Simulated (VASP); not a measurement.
A run of VASP 6.6.1 is set up as follows.

File POSCAR:

```
ZnS
1.0
    3.7818726706      0.0000000000      0.0000000000
   -1.8909363353      3.2751978066      0.0000000000
    0.0000000000      0.0000000000      6.2080862171
Zn S
2 2
Direct
    0.3333333333      0.6666666667      0.0004882067
    0.6666666667      0.3333333333      0.5004882067
    0.3333333333      0.6666666667      0.3745117933
    0.6666666667      0.3333333333      0.8745117933
```

Contents of INCAR.step1:

```
SYSTEM = ZnS
  PREC = Accurate
  ENCUT = 520
  EDIFF = 1E-5
  ISMEAR = 0
  SIGMA = 0.01
  LREAL = .False.
  LASPH = .True.
  NELM = 80
  ALGO = Normal
  ISIF = 2
  LWAVE = .True.
  LCHARG = .False.
  NBANDS = 26
  GGA = PE
  KPAR = 4
```

File INCAR.step2:

```
SYSTEM = ZnS
  PREC = Accurate
  ENCUT = 520
  EDIFF = 1E-6
  ISMEAR = 0
  SIGMA = 0.01
  LREAL = .False.
  LASPH = .True.
  NELM = 80
  ALGO = Normal
  ISIF = 2
  LWAVE = .False.
  LCHARG = .False.
  GGA = PE
  LHFCALC = .True.
  AEXX = 0.25
  PRECFOCK = Normal
  NBANDS = 26
  ISTART = 1
  KPAR = 4
```

KPOINTS

```
Automatic mesh
0
Gamma
  6 6 4
  0 0 0
```

Potentials or basis: VASP PAW PBE potentials, release 64 (Zn, S).

Run with:

```bash
$ cat potpaw_PBE.64/Zn/POTCAR potpaw_PBE.64/S/POTCAR > POTCAR
$ cp INCAR.step1 INCAR
$ mpirun -np 4 vasp_std > vasp.out
$ cp INCAR.step2 INCAR
$ mpirun -np 4 vasp_std > vasp.out
```

(1) Predict the band gap on the k mesh.

(2) What does it give for the pressure?

(3) Predict the largest force.

Results:

(1) 4.21 eV.

(2) 2.9 GPa.

(3) 0.005 eV/Å.

Caveat: the PAW data sets were made with another functional, which shifts forces and pressure a little.

Run time: the PBE0 single point behind this (4 atoms in its input) took 30 min (wall time) on 4 MPI ranks of AMD EPYC 9R45 (Zen 5). The host was shared with other jobs.
